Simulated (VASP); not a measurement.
NaHF2, 4 atoms in the cell. Symmetry: R-3m, No. 166, trigonal system. Conventional cell: a = 3.395 Å, b = 3.395 Å, c = 13.712 Å, α = 90.00°, β = 90.00°, γ = 120.00°. Na (site symmetry -3m) has 6 F at 2.27 Å and 6 H at 3.01 Å within 3.1 Å. Within 1.5 Å of H (site symmetry -3m) lie 2 F at 1.14 Å. Within 1.5 Å of F (site symmetry 3m) lie 1 H at 1.14 Å. 

| Quantity | Value |
| --- | --- |
| Program | VASP 6.6.1 |
| Task | single point |
| Functional | LDA |
| Potentials or basis | VASP PAW LDA potentials, release 64 (Na_pv, H, F) |
| Cutoff | 520 eV |
| k mesh | 7 × 7 × 7 |
| Occupations | fermi-dirac, width 0.03 eV |
| Spin | no spin polarisation |
| Dipole correction | no |
| Further INCAR settings | ALGO = Normal; EDIFF = 1e-07; NBANDS = 19 |

Potentials or basis: VASP PAW LDA potentials, release 64 (Na_pv, H, F).

Run with:

```sh
$ cat potpaw_LDA.64/Na_pv/POTCAR potpaw_LDA.64/H/POTCAR potpaw_LDA.64/F/POTCAR > POTCAR
$ mpirun -np 1 vasp_std > vasp.out
```

Hardware: 1 thread of Intel(R) Xeon(R) Platinum 8488C (Sapphire Rapids) (shared host).

Task: Estimate the wall time of this run.

Result: Wall time 67 s on 1 thread of Intel(R) Xeon(R) Platinum 8488C (Sapphire Rapids) (shared host), peak memory 0.19 GiB. Counts: scf iterations 14, k points 44.
